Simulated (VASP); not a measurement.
Wanted: the native input for a VASP 6.6.1 run.

| Quantity | Value |
| --- | --- |
| Task | relaxation of cell and atoms |
| Functional | PBE |
| Potentials or basis | VASP PAW PBE potentials, release 64 (Co, H) |
| Cutoff | 600 eV |
| k mesh | 12 × 12 × 12 |
| Occupations | gaussian, width 0.1 eV |
| Spin | no spin polarisation |
| Dipole correction | no |
| Further INCAR settings | ALGO = Normal; EDIFF = 1e-06; IBRION = 2; EDIFFG = -0.01; NSW = 100; ISIF = 3 |

The structure of CoH4 lies in POSCAR:

```
CoH4
1.0
    1.2822269294      0.7402940629      4.7642472243
   -1.2822269294      0.7402940629      4.7642472243
    0.0000000000     -1.4805881257      4.7642472243
Co H
1 4
Direct
    0.0000000000      0.0000000000      0.0000000000
    0.6018024326      0.6018024326      0.6018024326
    0.1069392542      0.1069392542      0.1069392542
    0.8930607458      0.8930607458      0.8930607458
    0.3981975674      0.3981975674      0.3981975674
```

These files were run (other wordings do the same):

INCAR

```
SYSTEM = CoH4
PREC = Accurate ; ENCUT = 600
EDIFF = 1E-6 ; ISMEAR = 0
SIGMA = 0.1 ; LREAL = .FALSE.
LASPH = .TRUE. ; NELM = 60
ALGO = Normal ; ISIF = 3
LWAVE = .FALSE. ; LCHARG = .FALSE.
GGA = PE ; IBRION = 2
NSW = 100 ; EDIFFG = -0.01
```

KPOINTS

```
regular mesh
0
G
  12 12 12
  0 0 0
```

Potentials or basis: VASP PAW PBE potentials, release 64 (Co, H).

Run with:

```sh
$ cat potpaw_PBE.64/Co/POTCAR potpaw_PBE.64/H/POTCAR > POTCAR
$ mpirun -np 1 vasp_std > vasp.out
```

It gave:

| Property | Result |
| --- | --- |
| Relaxed volume | 5.42 Å³/atom |
| Relaxed cell | a = 5.002 Å, b = 5.002 Å, c = 5.002 Å, α = 29.63°, β = 29.63°, γ = 29.63° |
| Space group after relaxing (to 0.1 Å) | R-3m (No. 166) |
| Energy gained by relaxing | 0.2 meV/atom |
| Ionic steps | 5 |
| Pressure after relaxing | 0.1 GPa |
| Largest force after relaxing | 0.010 eV/Å |
| Band gap on the k mesh | zero (an odd number of electrons rules out a gap without spin polarisation) |

Caveat: the run has no spin polarisation.

Wall time 11 min on 1 thread of Intel Xeon 8259CL, with other jobs on the host, peak memory 0.31 GiB.
